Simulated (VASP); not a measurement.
Write the native input for VASP 6.6.1 that does the following.

- Task: single point
- Functional: PBE
- Potentials or basis: VASP PAW PBE potentials, release 64 (Si, C)
- Cutoff: 520 eV
- k mesh: 6 × 6 × 6
- Occupations: gaussian, width 0.05 eV
- Spin: no spin polarisation
- Dipole correction: no
- Further INCAR settings: ALGO = Normal; EDIFF = 1e-07; NBANDS = 26

The structure of SiC lies in POSCAR:

```
SiC
1.0
    4.3708489814     -0.0190958782      0.0553702386
    0.0190958782     -4.2749792681     -0.0001788364
   -0.0553702386     -0.0001788364     -4.3639887299
Si C
4 4
Direct
   -0.0086587360      0.4973938222      0.5023847005
    0.5019668198      0.0028149880      0.4975271928
    0.5061441793      0.4989361863     -0.0098749333
    0.0041210674      0.0038689317      0.0029486814
    0.7465833442      0.7546931470      0.7473216451
    0.2550926729      0.2448051180      0.7599716563
    0.2583587779      0.7481457713      0.2564947004
    0.7363918744      0.2493420355      0.2432263568
```

This cell differs from its parent crystal: atoms moved at random and the cell strained at random.

These files were run (other wordings do the same):

INCAR

```
SYSTEM = SiC
PREC = Accurate ; ENCUT = 520
EDIFF = 1E-7 ; ISMEAR = 0
SIGMA = 0.05 ; LREAL = .FALSE.
LASPH = .TRUE. ; NELM = 100
ALGO = Normal ; ISIF = 2
LWAVE = .FALSE. ; LCHARG = .FALSE.
GGA = PE ; NBANDS = 26
```

KPOINTS

```
Automatic mesh
0
G
  6 6 6
  0 0 0
```

Potentials or basis: VASP PAW PBE potentials, release 64 (Si, C).

Run with:

```sh
$ cat potpaw_PBE.64/Si/POTCAR potpaw_PBE.64/C/POTCAR > POTCAR
$ mpirun -np 1 vasp_std > vasp.out
```

Results of the run:

```json
{
  "Pressure": "7.2 GPa",
  "Largest force": "1.750 eV/Å",
  "Band gap on the k mesh": "0.92 eV"
}
```

Caveat: the cell differs from its parent crystal (atoms moved at random and the cell strained at random); the stress differs along the axes, from 5 to 11 GPa; forces of over 1 eV/Å act on the atoms, so gaps and moduli don't describe the material at rest.

Run time: 120 s on 1 thread of Intel(R) Xeon(R) 6975P-C (Granite Rapids), on a shared host, peak memory 0.3 GiB.
